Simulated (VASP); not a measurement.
# SiB2C5 (I4/mcm) in VASP: single point with PBE

Aim: the single point of SiB2C5 with PBE.

Program: VASP 6.6.1. These are calculated values, not measurements. Logs are shortened: lines on timing, memory, paths and dates and some standing lists are left out, and cuts for length are marked.

## (1) The cell of the first run

It takes space group I4/mcm (No. 140, tetragonal). Conventional cell: a = 5.147 Å, b = 5.147 Å, c = 9.443 Å, α = 90.00°, β = 90.00°, γ = 90.00°. Within 2.9 Å of Si (site symmetry 422) lie 10 C at 2.18 to 2.36 Å. Within 2.8 Å of C (site symmetry m) lie 3 B at 2.00 to 2.07 Å and 2 Si at 2.18 Å and 11 C at 2.33 to 2.74 Å. Within 2.7 Å of C (site symmetry 4/m) lie 4 B at 2.03 Å and 8 C at 2.36 Å and 2 Si at 2.36 Å. B (site symmetry m2m) has 1 B at 1.82 Å and 8 C at 2.00 to 2.07 Å within 2.4 Å.

## (2) Single point, PBE

INCAR reads:

```
PREC = Accurate
ENCUT = 600
EDIFF = 1E-6
ISMEAR = -1
SIGMA = 0.0139
LREAL = F
LASPH = T
NELM = 120
ALGO = Normal
ISIF = 2
LWAVE = F
LCHARG = F
GGA = PE
NBANDS = 44
GGA_COMPAT = F
```

KPOINTS reads:

```
regular mesh
0
Gamma
  7 7 7
```

POSCAR reads:

```
SiB2C5
1.0
    0.0000000000      5.1466550000      0.0000000000
    5.1466550000      0.0000000000      0.0000000000
    2.5733280000      2.5733280000     -4.7212620000
Si C B
2 10 4
Direct
    0.2500000000      0.2500000000      0.5000000000
    0.7500000000      0.7500000000      0.5000000000
    0.8030000000      0.3030000000      0.7140000000
    0.3030000000      0.4830000000      0.7140000000
    0.4830000000      0.9830000000      0.7140000000
    0.9830000000      0.8030000000      0.7140000000
    0.6970000000      0.5170000000      0.2860000000
    0.1970000000      0.6970000000      0.2860000000
    0.0170000000      0.1970000000      0.2860000000
    0.5170000000      0.0170000000      0.2860000000
    0.0000000000      0.0000000000      0.0000000000
    0.5000000000      0.5000000000      0.0000000000
    0.8750000000      0.3750000000      0.0000000000
    0.3750000000      0.1250000000      0.0000000000
    0.1250000000      0.6250000000      0.0000000000
    0.6250000000      0.8750000000      0.0000000000
```

Potentials or basis: VASP PAW PBE potentials, release 64 (Si, C, B).

The run is started by

```sh
cat potpaw_PBE.64/Si/POTCAR potpaw_PBE.64/C/POTCAR potpaw_PBE.64/B/POTCAR > POTCAR
mpirun -np 1 vasp_std > vasp.out
```

OUTCAR:

```text
PREC = Accurate
   ENCUT = 600
   EDIFF = 1E-6
   ISMEAR = -1
   LREAL = F
   LASPH = T
   NELM = 120
   ISIF = 2
   GGA = PE

 ion  position               nearest neighbor table
   1  0.250  0.250  0.500-   6 2.18   7 2.18   3 2.18   8 2.18   5 2.18  10 2.18   9 2.18   4 2.18
                            11 2.36  12 2.36
   2  0.750  0.750  0.500-   4 2.18   9 2.18   8 2.18   3 2.18   5 2.18  10 2.18   7 2.18   6 2.18
                            12 2.36  11 2.36
   3  0.803  0.303  0.714-  14 2.00  16 2.00  13 2.07   2 2.18   1 2.18
   4  0.303  0.483  0.714-  13 2.00  15 2.00  14 2.07   2 2.18   1 2.18
   5  0.483  0.983  0.714-  14 2.00  16 2.00  15 2.07   2 2.18   1 2.18
   6  0.983  0.803  0.714-  13 2.00  15 2.00  16 2.07   1 2.18   2 2.18
   7  0.697  0.517  0.286-  15 2.00  13 2.00  16 2.07   1 2.18   2 2.18
   8  0.197  0.697  0.286-  14 2.00  16 2.00  15 2.07   2 2.18   1 2.18
   9  0.017  0.197  0.286-  15 2.00  13 2.00  14 2.07   2 2.18   1 2.18
  10  0.517  0.017  0.286-  14 2.00  16 2.00  13 2.07   2 2.18   1 2.18
  11  0.000  0.000  0.000-  13 2.03  14 2.03  15 2.03  16 2.03   2 2.36   1 2.36
  12  0.500  0.500  0.000-  13 2.03  14 2.03  15 2.03  16 2.03   1 2.36   2 2.36
  13  0.875  0.375  0.000-  15 1.82   6 2.00   4 2.00   9 2.00   7 2.00  12 2.03  11 2.03  10 2.07
                             3 2.07
  14  0.375  0.125  0.000-  16 1.82   8 2.00   3 2.00  10 2.00   5 2.00  12 2.03  11 2.03   4 2.07
                             9 2.07
  15  0.125  0.625  0.000-  13 1.82   9 2.00   7 2.00   6 2.00   4 2.00  12 2.03  11 2.03   5 2.07
                             8 2.07
  16  0.625  0.875  0.000-  14 1.82   8 2.00   3 2.00  10 2.00   5 2.00  12 2.03  11 2.03   7 2.07
                             6 2.07

  LATTYP: Found a body centered tetragonal cell.
 ALAT       =     5.1466550000
 C/A-ratio  =     1.8346914647

  Lattice vectors:

 A1 = (  -2.5733280000,   2.5733270000,   4.7212620000)
 A2 = (   2.5733270000,  -2.5733280000,   4.7212620000)
 A3 = (   2.5733280000,   2.5733280000,  -4.7212620000)

Analysis of symmetry for initial positions (statically):
=====================================================================
 Subroutine PRICEL returns:
 Original cell was already a primitive cell.

 Routine SETGRP: Setting up the symmetry group for a
 body centered tetragonal supercell.

 Subroutine GETGRP returns: Found 16 space group operations
 (whereof  8 operations were pure point group operations)
 out of a pool of 16 trial point group operations.

The static configuration has the point symmetry C_4h.
 The point group associated with its full space group is D_4h.

Analysis of symmetry for dynamics (positions and initial velocities):
[... 148 lines left out ...]
   POTIM  = 0.5000    time-step for ionic-motion
   TEBEG  =    0.0;   TEEND  =   0.0 temperature during run
   PSTRESS=    0.0 pullay stress
   NELECT =      60.0000    total number of electrons
   NUPDOWN=      -1.0000    fix difference up-down
   EMIN   =  10.00;   EMAX   =-10.00  energy-range for DOS
   EFERMI =   0.00;   METHOD = LEGACY
   ISMEAR =    -1;   SIGMA  =   0.01  broadening in eV -4-tet -1-fermi 0-gaus
   EFERMI_NEDOS =   21; number of points for ismear=-14 and -15
   IALGO  =     38    algorithm
   IMIX   =      4    mixing-type and parameters
     AMIX     =   0.40;   BMIX     =  1.00
     AMIX_MAG =   1.60;   BMIX_MAG =  1.00
  volume/ion in A,a.u.               =       7.82        52.75
  Fermi-wavevector in a.u.,A,eV,Ry     =   1.281610  2.421891 22.347894  1.642524
  Thomas-Fermi vector in A             =   2.413970
   LORBIT       =      0    0 simple, 1 ext, 2 COOP (PROOUT), +10 PAW based schemes
   GGA     = PE    functional components
   LHFCALC =     F    Hartree Fock is set to
   AEXX    =    0.0000 exact exchange contribution
   IVDW    =     0    specifies the selected vdW correction
   LEPSILON=     F    determine dielectric tensor
   LRPA    =     F    only Hartree local field effects (RPA)
 non-spin polarized calculation
  energy-cutoff  :      600.00
  volume of cell :      125.06
 maximum number of plane-waves:      4201
 NGX is ok and might be reduce to    42

 number of electron      60.0000000 magnetization

 Free energy of the ion-electron system (eV)
  ---------------------------------------------------
  ext. energy  EPLUGINS =         0.00000000
  ---------------------------------------------------
  free energy    TOTEN  =       -86.47053190 eV

  energy without entropy =      -86.46331317  energy(sigma->0) =      -86.46692254

 E-fermi :   8.3031     XC(G=0): -12.3547

 val. band max:        8.2957241994   @ k =   0.2857   0.1429   0.0000
 cond. band min:       8.3077557963   @ k =   0.0000   0.0000   0.2857
 fundamental gap:      0.0120315969
 Fermi energy:         8.3030672032

 k-point     1 :       0.0000    0.0000    0.0000
  band No.  band energies     occupation
      1      -9.4762      2.00000
      2      -4.6883      2.00000
      3      -4.4195      2.00000
      4      -4.2887      2.00000
      5      -3.7879      2.00000
      6      -3.7879      2.00000
[... 1069 lines left out ...]
     41      11.3567      0.00000
     42      11.8463      0.00000

 [... further k-points ...]

 [bands above 42 left out]

------------------------ aborting loop because EDIFF is reached ----------------------------------------

  FORCE on cell =-STRESS in cart. coord.  units (eV):
  Direction    XX          YY          ZZ          XY          YZ          ZX
  --------------------------------------------------------------------------------------
  -------------------------------------------------------------------------------------
  Total      -10.0572582    -10.0572582    -10.0936282     -0.0000000      0.0000011      0.0000011
  in kB     -128.8492719   -128.8492719   -129.3152286     -0.0000000      0.0000137      0.0000137
  external PRESSURE =    -129.0045908 kB  Pullay stress =       0.0000000 kB

 VOLUME and BASIS-vectors are now :
 -----------------------------------------------------------------------------
  energy-cutoff  :      600.00
  volume of cell :      125.06
      direct lattice vectors                 reciprocal lattice vectors
     0.000000000  5.146655000  0.000000000     0.000000000  0.194300959  0.105903908
     5.146655000  0.000000000  0.000000000     0.194300959  0.000000000  0.105903908
     2.573328000  2.573328000 -4.721262000     0.000000000  0.000000000 -0.211807775

 POSITION                                       TOTAL-FORCE (eV/Angst)
 -----------------------------------------------------------------------------------
      2.57333      2.57333     -2.36063         0.000000      0.000000     -0.000000
      5.14666      5.14666     -2.36063         0.000000      0.000000     -0.000000
      3.39679      5.97012     -3.37098        -0.002853     -0.002853     -1.084064
      4.32319      3.39679     -3.37098         0.002853     -0.002853     -1.084064
      6.89652      4.32319     -3.37098         0.002853      0.002853     -1.084064
      5.97012      6.89652     -3.37098        -0.002853      0.002853     -1.084064
[... 8 lines left out ...]
      3.21666      0.64333      0.00000         0.146746      0.146746     -0.000000
      4.50332      3.21666      0.00000        -0.146746      0.146746     -0.000000
 -----------------------------------------------------------------------------------
    total drift:                               -0.000000      0.000000     -0.000000

  FREE ENERGIE OF THE ION-ELECTRON SYSTEM (eV)
  ---------------------------------------------------
  free  energy   TOTEN  =       -86.4705319045 eV

  energy  without entropy=      -86.4633131744  energy(sigma->0) =      -86.46692254
```

OSZICAR:

```text
N       E                     dE             d eps       ncg     rms          rms(c)
DAV:   1     0.156722672908E+03    0.15672E+03   -0.31640E+04  3520   0.143E+03
DAV:   2    -0.702976914485E+02   -0.22702E+03   -0.21151E+03  4188   0.229E+02
DAV:   3    -0.867222565958E+02   -0.16425E+02   -0.15399E+02  4800   0.487E+01
DAV:   4    -0.872426098421E+02   -0.52035E+00   -0.50963E+00  4576   0.832E+00
DAV:   5    -0.872539341056E+02   -0.11324E-01   -0.11290E-01  4604   0.119E+00    0.850E+00
DAV:   6    -0.865865620952E+02    0.66737E+00   -0.18920E+00  4296   0.465E+00    0.449E+00
DAV:   7    -0.864979961645E+02    0.88566E-01   -0.47270E-01  4568   0.297E+00    0.247E+00
DAV:   8    -0.864703711306E+02    0.27625E-01   -0.12794E-01  4488   0.148E+00    0.766E-01
DAV:   9    -0.864707369800E+02   -0.36585E-03   -0.21699E-02  4396   0.633E-01    0.321E-01
DAV:  10    -0.864704863336E+02    0.25065E-03   -0.19302E-03  4488   0.196E-01    0.135E-01
DAV:  11    -0.864705343763E+02   -0.48043E-04   -0.39632E-04  4000   0.901E-02    0.283E-02
DAV:  12    -0.864705315142E+02    0.28621E-05   -0.28539E-05  4456   0.237E-02    0.910E-03
DAV:  13    -0.864705319045E+02   -0.39023E-06   -0.56188E-06  4064   0.104E-02
   1 F= -.86470532E+02 E0= -.86466923E+02  d E =-.721873E-02
```

Run time: 7.2 min. Hardware: 1 thread of Intel Xeon 8259CL, shared host; peak memory 0.4 GiB.

Results:

```
Free energy            : -86.4705 eV
Pressure               : -12.9 GPa
Largest force          : 1.084 eV/Å
Band gap on the k mesh : zero (bands 30 and 31 overlap by 1.32 eV)
```

Forces in eV/Å, atoms in the order of the input:
```
Si   0.000  0.000  0.000
Si   0.000  0.000  0.000
C   -0.003 -0.003 -1.084
C    0.003 -0.003 -1.084
C    0.003  0.003 -1.084
C   -0.003  0.003 -1.084
C   -0.003  0.003  1.084
C    0.003  0.003  1.084
C    0.003 -0.003  1.084
C   -0.003 -0.003  1.084
C    0.000  0.000  0.000
C    0.000  0.000  0.000
B   -0.147 -0.147  0.000
B    0.147 -0.147  0.000
B    0.147  0.147  0.000
B   -0.147  0.147  0.000
```

Caveat: the cell stands under tension; forces of over 1 eV/Å act on the atoms, so gaps and moduli don't describe the material at rest.
